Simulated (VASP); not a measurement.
Set up this calculation in VASP 6.6.1, as the native input.

```
Task                   : single point
Functional             : LDA
Potentials or basis    : VASP PAW LDA potentials, release 64 (K_sv, Ca_sv, F)
Cutoff                 : 600 eV
k mesh                 : 4 × 4 × 4
Occupations            : gaussian, width 0.01 eV
Spin                   : no spin polarisation
Dipole correction      : no
Further INCAR settings : ALGO = Normal; EDIFF = 1e-06; NBANDS = 28
```

The structure of KCaF3 lies in POSCAR:

```
KCaF3
1.0
    4.3270588777      0.0000000000      0.0000000000
    0.0000000000      4.3270588777      0.0000000000
    0.0000000000      0.0000000000      4.3270588777
K Ca F
1 1 3
Direct
    0.5000000000      0.5000000000      0.5000000000
    0.0000000000      0.0000000000      0.0000000000
    0.0000000000      0.5000000000      0.0000000000
    0.0000000000      0.0000000000      0.5000000000
    0.5000000000      0.0000000000      0.0000000000
```

The input as run:

INCAR

```
PREC     = Accurate       # precision mode
ENCUT    = 600            # plane-wave cutoff, eV
EDIFF    = 1E-6           # SCF threshold, eV
ISMEAR   = 0              # smearing method
SIGMA    = 0.01           # smearing width, eV
LREAL    = F              # projectors in reciprocal space
LASPH    = T              # aspherical terms in the spheres
NELM     = 120            # most SCF steps
ALGO     = Normal         # electronic algorithm
ISIF     = 2              # what is computed and relaxed
LWAVE    = F              # write WAVECAR
LCHARG   = F              # write CHGCAR
GGA      = CA             # functional
NBANDS   = 28             # bands
GGA_COMPAT= F
```

KPOINTS

```
regular mesh
0
Gamma
  4 4 4
```

Potentials or basis: VASP PAW LDA potentials, release 64 (K_sv, Ca_sv, F).

The run is started by

```console
$ cat potpaw_LDA.64/K_sv/POTCAR potpaw_LDA.64/Ca_sv/POTCAR potpaw_LDA.64/F/POTCAR > POTCAR
$ mpirun -np 1 vasp_std > vasp.out
```

It gave:

The pressure is 0.1 GPa and the band gap on the k mesh is 6.27 eV (least direct gap 6.37 eV).

Run time: 46 s on 1 thread of Intel(R) Xeon(R) Processor (Emerald Rapids), with other jobs on the host, peak memory 0.18 GiB.
